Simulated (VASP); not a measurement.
# Mg in VASP: further runs

Mg is run at these levels: PBEsol; tasks: single point.

Program: VASP 6.6.1. These are calculated values, not measurements. Logs are shortened: lines on timing, memory, paths and dates and some standing lists are left out, and cuts for length are marked.

## Step 1: The cell of the first run

Symmetry: P6_3/mmc, No. 194, hexagonal system. Conventional cell: a = 3.219 Å, b = 3.219 Å, c = 10.455 Å, α = 90.00°, β = 90.00°, γ = 120.00°. Within 4.2 Å of Mg (site symmetry -6m2) lie 12 Mg at 3.21 to 3.22 Å. Within 4.2 Å of Mg (site symmetry -3m) lie 12 Mg at 3.21 to 3.22 Å.

## Step 2: Single point, PBEsol (23.45 Å³/atom)

File INCAR:

```
SYSTEM = Mg
PREC = Accurate ; ENCUT = 520
EDIFF = 1E-6 ; ISMEAR = -1
SIGMA = 0.05 ; LREAL = .FALSE.
LASPH = .TRUE. ; NELM = 80
ALGO = Fast ; ISIF = 2
LWAVE = .FALSE. ; LCHARG = .TRUE.
GGA = PS ; LELF = .TRUE.
LVHAR = .TRUE. ; NBANDS = 12
```

File KPOINTS:

```
Automatic mesh
0
G
  10 10 3
  0 0 0
```

File POSCAR:

```
Mg
1.0
    3.2186313040      0.0000000000      0.0000000000
   -1.6093156520      2.7874164746      0.0000000000
    0.0000000000      0.0000000000     10.4546520822
Mg
4
Direct
    0.6666666667      0.3333333333      0.7500000000
    0.0000000000      0.0000000000      0.5000000000
    0.3333333333      0.6666666667      0.2500000000
    0.0000000000      0.0000000000      0.0000000000
```

Potentials or basis: VASP PAW PBE potentials, release 64 (Mg).

Run with:

```bash
$ cat potpaw_PBE.64/Mg/POTCAR > POTCAR
$ mpirun -np 1 vasp_std > vasp.out
```

OUTCAR:

```text
SYSTEM = Mg
   PREC = Accurate
   ENCUT = 520
   EDIFF = 1E-6
   ISMEAR = -1
   LREAL = .FALSE.
   LASPH = .TRUE.
   NELM = 80
   ISIF = 2
   GGA = PS

 ion  position               nearest neighbor table
   1  0.667  0.333  0.750-   2 3.21   4 3.21   2 3.21   4 3.21   2 3.21   4 3.21
   2  0.000  0.000  0.500-   1 3.21   3 3.21   3 3.21   1 3.21   1 3.21   3 3.21
   3  0.333  0.667  0.250-   2 3.21   4 3.21   2 3.21   4 3.21   2 3.21   4 3.21
   4  0.000  0.000  0.000-   1 3.21   3 3.21   3 3.21   1 3.21   1 3.21   3 3.21

  LATTYP: Found a hexagonal cell.
 ALAT       =     3.2186313040
 C/A-ratio  =     3.2481670296

  Lattice vectors:

 A1 = (   3.2186313040,   0.0000000000,   0.0000000000)
 A2 = (  -1.6093156520,   2.7874164746,   0.0000000000)
 A3 = (   0.0000000000,   0.0000000000,  10.4546520822)

Analysis of symmetry for initial positions (statically):
=====================================================================
 Subroutine PRICEL returns:
 Original cell was already a primitive cell.

 Routine SETGRP: Setting up the symmetry group for a
 hexagonal supercell.

 Subroutine GETGRP returns: Found 24 space group operations
 (whereof 12 operations were pure point group operations)
 out of a pool of 24 trial point group operations.

The static configuration has the point symmetry D_3d.
 The point group associated with its full space group is D_6h.

Analysis of symmetry for dynamics (positions and initial velocities):
=====================================================================
 Subroutine PRICEL returns:
 Original cell was already a primitive cell.

 Routine SETGRP: Setting up the symmetry group for a
 hexagonal supercell.

 Subroutine GETGRP returns: Found 24 space group operations
 (whereof 12 operations were pure point group operations)
 out of a pool of 24 trial point group operations.

The dynamic configuration has the point symmetry D_3d.
 The point group associated with its full space group is D_6h.

 Subroutine INISYM returns: Found 24 space group operations
 (whereof 12 operations are pure point group operations),
 and found     1 'primitive' translations

----------------------------------------------------------------------------------------

                                     Primitive cell

  volume of cell :      93.7956

  direct lattice vectors                    reciprocal lattice vectors
     3.218631304  0.000000000  0.000000000     0.310691069  0.179377572  0.000000000
    -1.609315652  2.787416475  0.000000000     0.000000000  0.358755144  0.000000000
     0.000000000  0.000000000 10.454652082     0.000000000  0.000000000  0.095651198

  length of vectors
     3.218631304  3.218631304 10.454652082     0.358755144  0.358755144  0.095651198

  position of ions in fractional coordinates (direct lattice)
     0.666666667  0.333333333  0.750000000
     0.000000000  0.000000000  0.500000000
     0.333333333  0.666666667  0.250000000
     0.000000000  0.000000000  0.000000000

  ion indices of the primitive-cell ions
   primitive index   ion index
                 1           1
                 2           2
                 3           3
                 4           4

----------------------------------------------------------------------------------------

 KPOINTS: Automatic mesh

Automatic generation of k-mesh.
 Grid dimensions read from file:
 generate k-points for:   10   10    3

 Generating k-lattice:

  Cartesian coordinates                     Fractional coordinates (reciprocal lattice)
     0.031069107  0.017937757  0.000000000     0.100000000  0.000000000  0.000000000
     0.000000000  0.035875514  0.000000000     0.000000000  0.100000000  0.000000000
     0.000000000  0.000000000  0.031883733     0.000000000  0.000000000  0.333333333

  Length of vectors
     0.035875514  0.035875514  0.031883733

  Shift w.r.t. Gamma in fractional coordinates (k-lattice)
     0.000000000  0.000000000  0.000000000

 Subroutine IBZKPT returns following result:
 ===========================================

 Found     28 irreducible k-points:

 Following reciprocal coordinates:
            Coordinates               Weight
  0.000000  0.000000  0.000000      1.000000
  0.100000  0.000000  0.000000      6.000000
  0.200000  0.000000  0.000000      6.000000
  0.300000  0.000000  0.000000      6.000000
  0.400000 -0.000000  0.000000      6.000000
  0.500000  0.000000  0.000000      3.000000
[... 16 lines left out ...]
  0.300000  0.100000  0.333333     24.000000
  0.400000  0.100000  0.333333     24.000000
 [... further k-points ...]
   k-points           NKPTS =     28   k-points in BZ     NKDIM =     28   number of bands    NBANDS=     12
   number of dos      NEDOS =    301   number of ions     NIONS =      4
   total plane-waves  NPLWV =  46080
   dimension x,y,z NGX =    24 NGY =   24 NGZ =   80
   dimension x,y,z NGXF=    48 NGYF=   48 NGZF=  160
   ions per type =               4
   NGX,Y,Z   is equivalent  to a cutoff of  12.40, 12.40, 12.72 a.u.
   NGXF,Y,Z  is equivalent  to a cutoff of  24.79, 24.79, 25.44 a.u.
 SYSTEM =  Mg
   PREC   = accura    normal or accurate (medium, high low for compatibility)
   ISTART =      0    job   : 0-new  1-cont  2-samecut
   ICHARG =      2    charge: 1-file 2-atom 10-const
   ISPIN  =      1    spin polarized calculation?
   LNONCOLLINEAR =      F non collinear calculations
   LSORBIT =      F    spin-orbit coupling
   LASPH  =      T    aspherical Exc in radial PAW
   ENCUT  =  520.0 eV  38.22 Ry    6.18 a.u.   5.98  5.98 19.44*2*pi/ulx,y,z
   NELM   =     80;   NELMIN=  2; NELMDL= -5     # of ELM steps
   EDIFF  = 0.1E-05   stopping-criterion for ELM
   LREAL  =      F    real-space projection
   EDIFFG = 0.1E-04   stopping-criterion for IOM
   NSW    =      0    number of steps for IOM
   IBRION =     -1    ionic relax: 0-MD 1-quasi-New 2-CG
   NFREE  =      0    steps in history (QN), initial steepest desc. (CG)
   ISIF   =      2    stress and relaxation
   ISYM   =      2    0-nonsym 1-usesym 2-fastsym
   POTIM  = 0.5000    time-step for ionic-motion
   TEBEG  =    0.0;   TEEND  =   0.0 temperature during run
   PSTRESS=    0.0 pullay stress
   NELECT =       8.0000    total number of electrons
   NUPDOWN=      -1.0000    fix difference up-down
   EMIN   =  10.00;   EMAX   =-10.00  energy-range for DOS
   EFERMI =   0.00;   METHOD = LEGACY
   ISMEAR =    -1;   SIGMA  =   0.05  broadening in eV -4-tet -1-fermi 0-gaus
   EFERMI_NEDOS =   21; number of points for ismear=-14 and -15
   IALGO  =     68    algorithm
   IMIX   =      4    mixing-type and parameters
     AMIX     =   0.40;   BMIX     =  1.00
     AMIX_MAG =   1.60;   BMIX_MAG =  1.00
  volume/ion in A,a.u.               =      23.45       158.24
  Fermi-wavevector in a.u.,A,eV,Ry     =   0.720627  1.361788  7.065552  0.519303
  Thomas-Fermi vector in A             =   1.810128
   LORBIT       =      0    0 simple, 1 ext, 2 COOP (PROOUT), +10 PAW based schemes
   GGA     = PS    functional components
   LHFCALC =     F    Hartree Fock is set to
   AEXX    =    0.0000 exact exchange contribution
   IVDW    =     0    specifies the selected vdW correction
   LEPSILON=     F    determine dielectric tensor
   LRPA    =     F    only Hartree local field effects (RPA)
 non-spin polarized calculation
 RMM-DIIS sequential band-by-band and
  energy-cutoff  :      520.00
  volume of cell :       93.80
 maximum number of plane-waves:      2553
 NGX is ok and might be reduce to    24

 number of electron       8.0000000 magnetization

 Free energy of the ion-electron system (eV)
  ---------------------------------------------------
  ext. energy  EPLUGINS =         0.00000000
  ---------------------------------------------------
  free energy    TOTEN  =        -6.86239493 eV

  energy without entropy =       -6.84514369  energy(sigma->0) =       -6.85376931

 E-fermi :   2.5838     XC(G=0):  -8.4676

 val. band max:        2.5764233082   @ k =   0.3000   0.3000   0.0000
 cond. band min:       2.6422387167   @ k =   0.3000   0.3000   0.3333
 fundamental gap:      0.0658154086
 Fermi energy:         2.5838153794

 k-point     1 :       0.0000    0.0000    0.0000
  band No.  band energies     occupation
      1      -4.3555      2.00000
      2      -2.9845      2.00000
      3      -2.9843      2.00000
      4       0.8295      2.00000
      5       1.2400      2.00000
      6       7.4355      0.00000
      7       7.4441      0.00000
      8      13.3037      0.00000
      9      13.3037      0.00000
     10      13.3422      0.00000
     11      13.3422      0.00000
     12      14.0794      0.00000

 k-point     2 :       0.1000    0.0000    0.0000
  band No.  band energies     occupation
      1      -4.1615      2.00000
      2      -2.7932      2.00000
      3      -2.7929      2.00000
      4       1.0070      2.00000
      5       1.4288      2.00000
      6       7.5787      0.00000
      7       7.5982      0.00000
      8      10.5933      0.00000
      9      11.6422      0.00000
     10      11.7149      0.00000
     11      11.8582      0.00000
     12      12.8680      0.00000

 k-point     3 :       0.2000    0.0000    0.0000
  band No.  band energies     occupation
      1      -3.5817      2.00000
      2      -2.2216      2.00000
      3      -2.2211      2.00000
      4       1.5398      2.00000
      5       1.9851      1.99999
      6       7.3498      0.00000
      7       7.8973      0.00000
      8       8.3274      0.00000
      9       8.8173      0.00000
     10       9.0294      0.00000
     11      10.7139      0.00000
     12      11.3297      0.00000
[... 286 lines left out ...]
 k-point    23 :       0.3000    0.1000    0.3333
  band No.  band energies     occupation
      1      -1.7136      2.00000
      2      -1.2672      2.00000
      3       0.4919      2.00000
      4       1.7709      2.00000
      5       3.8089      0.00000
      6       4.2305      0.00000
      7       5.3973      0.00000
      8       5.9670      0.00000
      9       6.9769      0.00000
     10       7.2075      0.00000
     11       7.9592      0.00000
     12       8.3377      0.00000

 k-point    24 :       0.4000    0.1000    0.3333
  band No.  band energies     occupation
      1      -0.2160      2.00000
      2       0.2195      2.00000
      3       1.5910      2.00000
      4       1.7581      2.00000
      5       2.3180      1.99022
      6       3.2442      0.00000
      7       3.9185      0.00000
      8       5.0869      0.00000
      9       6.4895      0.00000
     10       7.1761      0.00000
     11       7.7495      0.00000
     12       8.5509      0.00000

 [... further k-points ...]

------------------------ aborting loop because EDIFF is reached ----------------------------------------

  FORCE on cell =-STRESS in cart. coord.  units (eV):
  Direction    XX          YY          ZZ          XY          YZ          ZX
  --------------------------------------------------------------------------------------
  -------------------------------------------------------------------------------------
  Total       -0.9110982     -0.9110982     -0.3495907     -0.0000000      0.0000000      0.0000000
  in kB      -15.5629919    -15.5629919     -5.9715591     -0.0000000      0.0000000      0.0000000
  external PRESSURE =     -12.3658476 kB  Pullay stress =       0.0000000 kB

 VOLUME and BASIS-vectors are now :
 -----------------------------------------------------------------------------
  energy-cutoff  :      520.00
  volume of cell :       93.80
      direct lattice vectors                 reciprocal lattice vectors
     3.218631304  0.000000000  0.000000000     0.310691069  0.179377572  0.000000000
    -1.609315652  2.787416475  0.000000000     0.000000000  0.358755144  0.000000000
     0.000000000  0.000000000 10.454652082     0.000000000  0.000000000  0.095651198

 POSITION                                       TOTAL-FORCE (eV/Angst)
 -----------------------------------------------------------------------------------
      1.60932      0.92914      7.84099         0.000000     -0.000000      0.000000
      0.00000      0.00000      5.22733         0.000000     -0.000000      0.000000
     -0.00000      1.85828      2.61366        -0.000000      0.000000     -0.000000
      0.00000      0.00000      0.00000         0.000000     -0.000000      0.000000
 -----------------------------------------------------------------------------------
    total drift:                                0.000000     -0.000000     -0.000000

  FREE ENERGIE OF THE ION-ELECTRON SYSTEM (eV)
  ---------------------------------------------------
  free  energy   TOTEN  =        -6.8623949281 eV

  energy  without entropy=       -6.8451436870  energy(sigma->0) =       -6.85376931
```

Wall time 20 s (1 thread of AMD EPYC 7R13 (Zen 3), shared host); peak memory 0.17 GiB.

Results:

| Quantity | Value |
| --- | --- |
| Free energy | -6.8624 eV |
| Pressure | -1.2 GPa |
| Band gap on the k mesh | zero (bands 4 and 5 overlap by 1.89 eV) |

Stress tensor (GPa, compression positive):
```
-1.56  0.00  0.00
 0.00 -1.56  0.00
 0.00  0.00 -0.60
```

Levels at points of the mesh, in eV from the Fermi level:
| k point | band 2 | band 3 | band 4 | band 5 | band 6 | band 7 |
| --- | --- | --- | --- | --- | --- | --- |
| (0.00, 0.00, 0.00) | -5.57 | -5.57 | -1.75 | -1.34 | 4.85 | 4.86 |
| (0.50, 0.00, 0.00) | -2.21 | -1.15 | -1.14 | -0.61 | -0.59 | 2.63 |

Caveat: the PAW data sets were made with another functional, which shifts forces and pressure a little.

(Part 1 of 2 ends here.)

The gap in the log of VASP goes by the Fermi energy; the results here count the filled bands.